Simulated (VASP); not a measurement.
Input of a VASP 6.6.1 run:

The input INCAR:

```
SYSTEM = Sr2CoHgO6
PREC = Accurate
ENCUT = 520
EDIFF = 1E-7
ISMEAR = -1
SIGMA = 0.1
LREAL = .FALSE.
LASPH = .TRUE.
NELM = 100
ALGO = Normal
ISIF = 2
LWAVE = .FALSE.
LCHARG = .FALSE.
GGA = PE
NBANDS = 50
```

KPOINTS

```
Automatic mesh
0
G
  5 5 5
  0 0 0
```

POSCAR

```
Sr2CoHgO6
1.0
    0.0000000000      5.6289700000      0.0000000000
    5.6289700000      0.0000000000      0.0000000000
    2.8144850000      2.8144850000     -4.0388630000
Hg O Sr Co
1 6 2 1
Direct
    0.5000000000      0.5000000000      0.0000000000
    0.2570000000      0.2570000000      0.4860000000
    0.7430000000      0.7430000000      0.5140000000
    0.2238000000      0.2934000000      0.0000000000
    0.2934000000      0.7762000000      0.0000000000
    0.7762000000      0.7066000000      0.0000000000
    0.7066000000      0.2238000000      0.0000000000
    0.7500000000      0.2500000000      0.5000000000
    0.2500000000      0.7500000000      0.5000000000
    0.0000000000      0.0000000000      0.0000000000
```

Potentials or basis: VASP PAW PBE potentials, release 64 (Hg, O, Sr_sv, Co).

Run with:

```bash
$ cat potpaw_PBE.64/Hg/POTCAR potpaw_PBE.64/O/POTCAR potpaw_PBE.64/Sr_sv/POTCAR potpaw_PBE.64/Co/POTCAR > POTCAR
$ mpirun -np 1 vasp_std > vasp.out
```

**Question.** Estimate the largest force.

**Answer.** 4.496 eV/Å.

**Question.** Predict the pressure.

**Answer.** 9.3 GPa.

**Question.** Predict the band gap on the k mesh.

**Answer.** Zero (an odd number of electrons rules out a gap without spin polarisation).

Stress tensor (GPa, compression positive):
```
9.10 0.00 0.00
0.00 9.10 0.00
0.00 0.00 9.60
```

Caveat: the cell stands under pressure; spin-orbit coupling is left out, which moves the levels of the heavy elements; an odd number of electrons without spin polarisation forces a metal; a magnetic or distorted state may lie lower; the run has no spin polarisation; semilocal functionals often make such compounds metallic where correlation or magnetic order opens a gap, which also shifts bond lengths. With open d or f shells a metallic result of PBE can be an artefact of self-interaction; +U or a hybrid may open a gap.

Run time: the PBE single point behind this (10 atoms in its input) needed 5.4 min of wall time on one MPI rank of AMD EPYC 7R13 (Zen 3). The host was shared with other jobs, which can slow a run.
